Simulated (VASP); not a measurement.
# CaO (Fm-3m) in VASP: single point with PBE

Aim: the single point of CaO with PBE.

Everything below comes from runs of VASP 6.6.1. Logs are shortened: lines on timing, memory, paths and dates and some standing lists are left out, and cuts for length are marked.

**1. The cell of the first run**

The structure is cubic, space group Fm-3m (No. 225). Conventional cell: a = 4.807 Å, b = 4.807 Å, c = 4.807 Å, α = 90.00°, β = 90.00°, γ = 90.00°. Ca (site symmetry m-3m) has 6 O at 2.40 Å within 3.2 Å. Within 3.2 Å of O (site symmetry m-3m) lie 6 Ca at 2.40 Å.

**2. Single point, PBE**

INCAR

```
SYSTEM = CaO
ALGO = Normal
EDIFF = 1E-6
ENCUT = 600
GGA = PE
GGA_COMPAT = .False.
ISIF = 2
ISMEAR = 0
LASPH = .True.
LCHARG = .False.
LREAL = .False.
LWAVE = .False.
NBANDS = 15
NELM = 120
PREC = Accurate
SIGMA = 0.1
```

KPOINTS

```
k-points
0
Gamma
  6 6 6
  0 0 0
```

POSCAR

```
CaO
1.0
    0.0000000000      2.4035557000      2.4035557000
    2.4035557000      0.0000000000      2.4035557000
    2.4035557000      2.4035557000      0.0000000000
Ca O
1 1
Direct
    0.0000000000      0.0000000000      0.0000000000
    0.5000000000      0.5000000000      0.5000000000
```

Potentials or basis: VASP PAW PBE potentials, release 64 (Ca_sv, O).

Started as:

```bash
$ cat potpaw_PBE.64/Ca_sv/POTCAR potpaw_PBE.64/O/POTCAR > POTCAR
$ mpirun -np 1 vasp_std > vasp.out
```

OUTCAR:

```text
SYSTEM = CaO
   EDIFF = 1E-6
   ENCUT = 600
   GGA = PE
   ISIF = 2
   ISMEAR = 0
   LASPH = .True.
   LREAL = .False.
   NELM = 120
   PREC = Accurate

 ion  position               nearest neighbor table
   1  0.000  0.000  0.000-   2 2.40   2 2.40   2 2.40   2 2.40   2 2.40   2 2.40
   2  0.500  0.500  0.500-   1 2.40   1 2.40   1 2.40   1 2.40   1 2.40   1 2.40

  LATTYP: Found a face centered cubic cell.
 ALAT       =     4.8071114000

  Lattice vectors:

 A1 = (   0.0000000000,   2.4035557000,   2.4035557000)
 A2 = (   2.4035557000,   0.0000000000,   2.4035557000)
 A3 = (   2.4035557000,   2.4035557000,   0.0000000000)

Analysis of symmetry for initial positions (statically):
=====================================================================
 Subroutine PRICEL returns:
 Original cell was already a primitive cell.

 Routine SETGRP: Setting up the symmetry group for a
 face centered cubic supercell.

 Subroutine GETGRP returns: Found 48 space group operations
 (whereof 48 operations were pure point group operations)
 out of a pool of 48 trial point group operations.

The static configuration has the point symmetry O_h .

Analysis of symmetry for dynamics (positions and initial velocities):
=====================================================================
 Subroutine PRICEL returns:
 Original cell was already a primitive cell.

 Routine SETGRP: Setting up the symmetry group for a
 face centered cubic supercell.

 Subroutine GETGRP returns: Found 48 space group operations
 (whereof 48 operations were pure point group operations)
 out of a pool of 48 trial point group operations.

The dynamic configuration has the point symmetry O_h .

 Subroutine INISYM returns: Found 48 space group operations
 (whereof 48 operations are pure point group operations),
 and found     1 'primitive' translations

----------------------------------------------------------------------------------------

                                     Primitive cell

  volume of cell :      27.7711

  direct lattice vectors                    reciprocal lattice vectors
     0.000000000  2.403555700  2.403555700    -0.208025135  0.208025135  0.208025135
     2.403555700  0.000000000  2.403555700     0.208025135 -0.208025135  0.208025135
     2.403555700  2.403555700  0.000000000     0.208025135  0.208025135 -0.208025135

  length of vectors
     3.399141069  3.399141069  3.399141069     0.360310104  0.360310104  0.360310104

  position of ions in fractional coordinates (direct lattice)
     0.000000000  0.000000000  0.000000000
     0.500000000  0.500000000  0.500000000

  ion indices of the primitive-cell ions
   primitive index   ion index
                 1           1
                 2           2

----------------------------------------------------------------------------------------

 KPOINTS: k-points

Automatic generation of k-mesh.
 Grid dimensions read from file:
 generate k-points for:    6    6    6

 Generating k-lattice:

  Cartesian coordinates                     Fractional coordinates (reciprocal lattice)
    -0.034670856  0.034670856  0.034670856     0.166666667  0.000000000  0.000000000
     0.034670856 -0.034670856  0.034670856     0.000000000  0.166666667  0.000000000
     0.034670856  0.034670856 -0.034670856     0.000000000  0.000000000  0.166666667

  Length of vectors
     0.060051684  0.060051684  0.060051684

  Shift w.r.t. Gamma in fractional coordinates (k-lattice)
     0.000000000  0.000000000  0.000000000

 Subroutine IBZKPT returns following result:
 ===========================================

 Found     16 irreducible k-points:

 Following reciprocal coordinates:
            Coordinates               Weight
  0.000000  0.000000  0.000000      1.000000
  0.166667  0.000000  0.000000      8.000000
  0.333333  0.000000  0.000000      8.000000
  0.500000  0.000000  0.000000      4.000000
  0.166667  0.166667  0.000000      6.000000
  0.333333  0.166667  0.000000     24.000000
[... 8 lines left out ...]
 -0.333333  0.333333  0.166667     24.000000
 -0.333333  0.500000  0.166667     12.000000
   k-points           NKPTS =     16   k-points in BZ     NKDIM =     16   number of bands    NBANDS=     15
   number of dos      NEDOS =    301   number of ions     NIONS =      2
   total plane-waves  NPLWV =  21952
   dimension x,y,z NGX =    28 NGY =   28 NGZ =   28
   dimension x,y,z NGXF=    56 NGYF=   56 NGZF=   56
   ions per type =               1   1
   NGX,Y,Z   is equivalent  to a cutoff of  13.69, 13.69, 13.69 a.u.
   NGXF,Y,Z  is equivalent  to a cutoff of  27.39, 27.39, 27.39 a.u.
 SYSTEM =  CaO
   PREC   = accura    normal or accurate (medium, high low for compatibility)
   ISTART =      0    job   : 0-new  1-cont  2-samecut
   ICHARG =      2    charge: 1-file 2-atom 10-const
   ISPIN  =      1    spin polarized calculation?
   LNONCOLLINEAR =      F non collinear calculations
   LSORBIT =      F    spin-orbit coupling
   LASPH  =      T    aspherical Exc in radial PAW
   ENCUT  =  600.0 eV  44.10 Ry    6.64 a.u.   6.79  6.79  6.79*2*pi/ulx,y,z
   NELM   =    120;   NELMIN=  2; NELMDL= -5     # of ELM steps
   EDIFF  = 0.1E-05   stopping-criterion for ELM
   LREAL  =      F    real-space projection
   EDIFFG = 0.1E-04   stopping-criterion for IOM
   NSW    =      0    number of steps for IOM
   IBRION =     -1    ionic relax: 0-MD 1-quasi-New 2-CG
   NFREE  =      0    steps in history (QN), initial steepest desc. (CG)
   ISIF   =      2    stress and relaxation
   ISYM   =      2    0-nonsym 1-usesym 2-fastsym
   POTIM  = 0.5000    time-step for ionic-motion
   TEBEG  =    0.0;   TEEND  =   0.0 temperature during run
   PSTRESS=    0.0 pullay stress
   NELECT =      16.0000    total number of electrons
   NUPDOWN=      -1.0000    fix difference up-down
   EMIN   =  10.00;   EMAX   =-10.00  energy-range for DOS
   EFERMI =   0.00;   METHOD = LEGACY
   ISMEAR =     0;   SIGMA  =   0.10  broadening in eV -4-tet -1-fermi 0-gaus
   EFERMI_NEDOS =   21; number of points for ismear=-14 and -15
   IALGO  =     38    algorithm
   IMIX   =      4    mixing-type and parameters
     AMIX     =   0.40;   BMIX     =  1.00
     AMIX_MAG =   1.60;   BMIX_MAG =  1.00
  volume/ion in A,a.u.               =      13.89        93.70
  Fermi-wavevector in a.u.,A,eV,Ry     =   1.362231  2.574243 25.247954  1.855672
  Thomas-Fermi vector in A             =   2.488738
   LORBIT       =      0    0 simple, 1 ext, 2 COOP (PROOUT), +10 PAW based schemes
   GGA     = PE    functional components
   LHFCALC =     F    Hartree Fock is set to
   AEXX    =    0.0000 exact exchange contribution
   IVDW    =     0    specifies the selected vdW correction
   LEPSILON=     F    determine dielectric tensor
   LRPA    =     F    only Hartree local field effects (RPA)
 non-spin polarized calculation
 Gauss-broadening in eV      SIGMA  =   0.10
  energy-cutoff  :      600.00
  volume of cell :       27.77
 maximum number of plane-waves:       941
   NGX = 13   NGY = 13   NGZ = 13

 number of electron      15.9999997 magnetization

 Free energy of the ion-electron system (eV)
  ---------------------------------------------------
  ext. energy  EPLUGINS =         0.00000000
  ---------------------------------------------------
  free energy    TOTEN  =       -12.80356446 eV

  energy without entropy =      -12.80356446  energy(sigma->0) =      -12.80356446

 E-fermi :   2.8253     XC(G=0): -10.4730

 val. band max:        2.3466341142   @ k =   0.0000   0.0000   0.0000
 cond. band min:       5.9828110395   @ k =   0.5000   0.5000   0.0000
 fundamental gap:      3.6361769253
 Fermi energy:         2.8253204836

 k-point     1 :       0.0000    0.0000    0.0000
  band No.  band energies     occupation
      1     -35.2920      2.00000
      2     -16.0566      2.00000
      3     -16.0566      2.00000
      4     -16.0566      2.00000
      5     -13.1850      2.00000
      6       2.3466      2.00000
      7       2.3466      2.00000
      8       2.3466      2.00000
      9       7.0566      0.00000
     10       8.5712      0.00000
     11       8.5712      0.00000
     12       8.5712      0.00000
     13      10.0741      0.00000
     14      10.0741      0.00000
     15      17.4175      0.00000

 k-point     2 :       0.1667    0.0000    0.0000
  band No.  band energies     occupation
      1     -35.2666      2.00000
      2     -16.4013      2.00000
      3     -16.0701      2.00000
      4     -16.0701      2.00000
      5     -12.8219      2.00000
      6       1.4885      2.00000
      7       1.9968      2.00000
      8       1.9968      2.00000
      9       8.1620      0.00000
     10       8.5516      0.00000
     11       9.0291      0.00000
     12       9.0291      0.00000
     13      10.6988      0.00000
     14      10.6988      0.00000
     15      18.2661      0.00000

 k-point     3 :       0.3333    0.0000    0.0000
  band No.  band energies     occupation
      1     -35.2152      2.00000
      2     -16.9414      2.00000
      3     -16.0970      2.00000
      4     -16.0970      2.00000
      5     -12.2407      2.00000
      6       0.2315      2.00000
      7       1.4038      2.00000
      8       1.4038      2.00000
      9       8.8818      0.00000
     10      10.0800      0.00000
     11      10.0800      0.00000
     12      10.0859      0.00000
     13      11.9868      0.00000
     14      11.9868      0.00000
     15      17.5492      0.00000
[... 199 lines left out ...]
 k-point    15 :      -0.3333    0.3333    0.1667
  band No.  band energies     occupation
      1     -35.1657      2.00000
      2     -16.7921      2.00000
      3     -16.3847      2.00000
      4     -16.2497      2.00000
      5     -12.4125      2.00000
      6       0.6263      2.00000
      7       1.2544      2.00000
      8       1.3385      2.00000
      9       8.8801      0.00000
     10       8.8853      0.00000
     11      11.0158      0.00000
     12      11.4404      0.00000
     13      12.4342      0.00000
     14      15.2328      0.00000
     15      16.0558      0.00000

 k-point    16 :      -0.3333    0.5000    0.1667
  band No.  band energies     occupation
      1     -35.1581      2.00000
      2     -16.5656      2.00000
      3     -16.4367      2.00000
      4     -16.3789      2.00000
      5     -12.6528      2.00000
      6       1.1352      2.00000
      7       1.2735      2.00000
      8       1.5378      2.00000
      9       7.3691      0.00000
     10      10.0140      0.00000
     11      10.6805      0.00000
     12      11.8817      0.00000
     13      12.0419      0.00000
     14      15.2645      0.00000
     15      15.9929      0.00000

------------------------ aborting loop because EDIFF is reached ----------------------------------------

  FORCE on cell =-STRESS in cart. coord.  units (eV):
  Direction    XX          YY          ZZ          XY          YZ          ZX
  --------------------------------------------------------------------------------------
  -------------------------------------------------------------------------------------
  Total        0.3585011      0.3585011      0.3585011      0.0000000     -0.0000000     -0.0000000
  in kB       20.6827602     20.6827602     20.6827602      0.0000000     -0.0000000     -0.0000000
  external PRESSURE =      20.6827602 kB  Pullay stress =       0.0000000 kB

 VOLUME and BASIS-vectors are now :
 -----------------------------------------------------------------------------
  energy-cutoff  :      600.00
  volume of cell :       27.77
      direct lattice vectors                 reciprocal lattice vectors
     0.000000000  2.403555700  2.403555700    -0.208025135  0.208025135  0.208025135
     2.403555700  0.000000000  2.403555700     0.208025135 -0.208025135  0.208025135
     2.403555700  2.403555700  0.000000000     0.208025135  0.208025135 -0.208025135

 POSITION                                       TOTAL-FORCE (eV/Angst)
 -----------------------------------------------------------------------------------
      0.00000      0.00000      0.00000         0.000000      0.000000     -0.000000
      2.40356      2.40356      2.40356         0.000000      0.000000      0.000000
 -----------------------------------------------------------------------------------
    total drift:                                0.000000      0.000000      0.000000

  FREE ENERGIE OF THE ION-ELECTRON SYSTEM (eV)
  ---------------------------------------------------
  free  energy   TOTEN  =       -12.8035644563 eV

  energy  without entropy=      -12.8035644563  energy(sigma->0) =      -12.80356446
```

It took 6.6 s on 1 thread of Intel Xeon (Emerald Rapids), shared host; peak memory 0.16 GiB.

What came out:

```
Free energy            : -12.8036 eV
Pressure               : 2.1 GPa
Band gap on the k mesh : 3.64 eV (least direct gap 4.01 eV)
```

A k mesh can miss the band edges.
